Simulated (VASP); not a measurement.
Here is a VASP 6.6.1 calculation.

File INCAR:

```
PREC = Accurate ; ENCUT = 400
EDIFF = 1E-8 ; ISMEAR = -1
SIGMA = 0.05 ; LREAL = False
LASPH = True ; NELM = 120
ALGO = Normal ; ISIF = 2
LWAVE = False ; LCHARG = False
LDIPOL = True ; IDIPOL = 3
DIPOL = 0.5 0.5 0.500 ; GGA = PE
LEFG = True ; NBANDS = 11
GGA_COMPAT = False ; NELMDL = -8
```

KPOINTS

```
regular mesh
0
Gamma
  12 12 1
```

File POSCAR:

```
Ca
1.0
    3.8567296450      0.0000000000      0.0000000000
   -1.9283648225      3.3400258480      0.0000000000
    0.0000000000      0.0000000000     16.0000000000
Ca
1
Direct
    0.0000000000      0.0000000000      0.5000000000
```

Potentials or basis: VASP PAW PBE potentials, release 64 (Ca_sv).

Run with:

```bash
$ cat potpaw_PBE.64/Ca_sv/POTCAR > POTCAR
$ mpirun -np 1 vasp_std > vasp.out
```

(1) Predict the band gap on the k mesh.

Results:

(1) zero (bands 5 and 6 overlap by 0.43 eV).

Caveat: without QUAD_EFG the Cq values of the log hold for a quadrupole moment of 1 mb, not for the nuclei.

Cost: the VASP run behind this took 58 s of wall time on one MPI rank of AMD EPYC (Zen 3). The host was shared with other jobs.
